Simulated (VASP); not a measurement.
ZrW17Se35 (a cell with a defect), 53 atoms in the cell. The cell holds a defect, 53 atoms: a = 9.750 Å, b = 9.750 Å, c = 12.826 Å, α = 90.00°, β = 90.00°, γ = 120.00°. 

| Quantity | Value |
| --- | --- |
| Program | VASP 6.6.1 |
| Task | single point |
| Functional | PBEsol |
| Potentials or basis | VASP PAW PBE potentials, release 64 (W_sv, Se, Zr_sv) |
| Cutoff | 400 eV |
| k mesh | 1 × 1 × 1, shifted |
| Occupations | fermi-dirac, width 0.01 eV |
| Spin | no spin polarisation |
| Dipole correction | no |
| Further INCAR settings | LREAL = Auto; ALGO = Normal; EDIFF = 1e-06; NBANDS = 262 |

Potentials or basis: VASP PAW PBE potentials, release 64 (W_sv, Se, Zr_sv).

Command:

```sh
$ cat potpaw_PBE.64/W_sv/POTCAR potpaw_PBE.64/Se/POTCAR potpaw_PBE.64/Zr_sv/POTCAR > POTCAR
$ mpirun -np 1 vasp_std > vasp.out
```

Hardware: 1 thread of Intel(R) Xeon(R) Platinum 8375C CPU @ 2.90GHz (Ice Lake), on a shared host.

How long does it take, and how much memory?

It took 33 min on 1 thread of Intel(R) Xeon(R) Platinum 8375C CPU @ 2.90GHz (Ice Lake), with other jobs on the host, peak memory 1.1 GiB. Counts: scf iterations 17, k points 6.
